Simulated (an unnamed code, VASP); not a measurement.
# Two plane-wave programs on IrRh5

```
Ir Rh
1.0
     2.73256    0.00000    0.00000
    -1.36628    2.36647    0.00000
     0.00000    0.00000   13.20388
Ir Rh
1 5
Direct
  0.66667 0.33333 0.50000
  0.33333 0.66667 0.66672
  0.33333 0.66667 0.00000
  0.33333 0.66667 0.33328
  0.66667 0.33333 0.83393
  0.66667 0.33333 0.16607
```

Alike in both runs: functional PBE; k mesh 18 × 18 × 4; occupations fermi-dirac, width 0.15 eV; no spin polarisation.

The unnamed code relaxed the structure, and its values are those at the end. VASP's run is a single point on that final structure, the one shown.

|  | VASP | unnamed code |
| --- | --- | --- |
| version | VASP 6.6.1 | unnamed code |
| potentials or method | VASP PAW PBE potentials, release 64 (Ir, Rh_pv) | scalar-relativistic, plane waves, PAW |
| plane-wave cutoff (eV) | 500 | 420 |
| valence electrons in the cell | 84 | 102 |

```csv
,VASP,unnamed code,unnamed code less VASP
gap on the k mesh at the Fermi level (eV),none,none,-
pressure (GPa),0.1,0.0,-0.14
rms of the force components (eV/Å),0.006,0.000,-0.0060
```

A gap of «none» marks a metal or a gap that the smearing closes. VASP's potentials hold 84 valence electrons a cell and the unnamed code's 102, so a difference there can come from the potentials and not from the codes.

Spin-orbit coupling is off throughout.

Time and hardware:

|  | unnamed code | VASP |
| --- | --- | --- |
| wall time | 40 s | not given |
| run on | 4 threads | 1 core |
| processor | Intel Xeon 6975P-C (Granite Rapids) | virtual AMD Turin |
| launch command | `dft run input.yaml --threads 4 --pin off --max-ram 8192MiB --backend cpu --events-out ev --progress --plain --runs-dir out` | `mpirun -np 1 vasp_std > vasp.out` |

Each run was timed once on a host shared with other jobs, which can slow it. The unnamed code's time covers its whole relaxation, of 5 steps. The unnamed code was a development build.
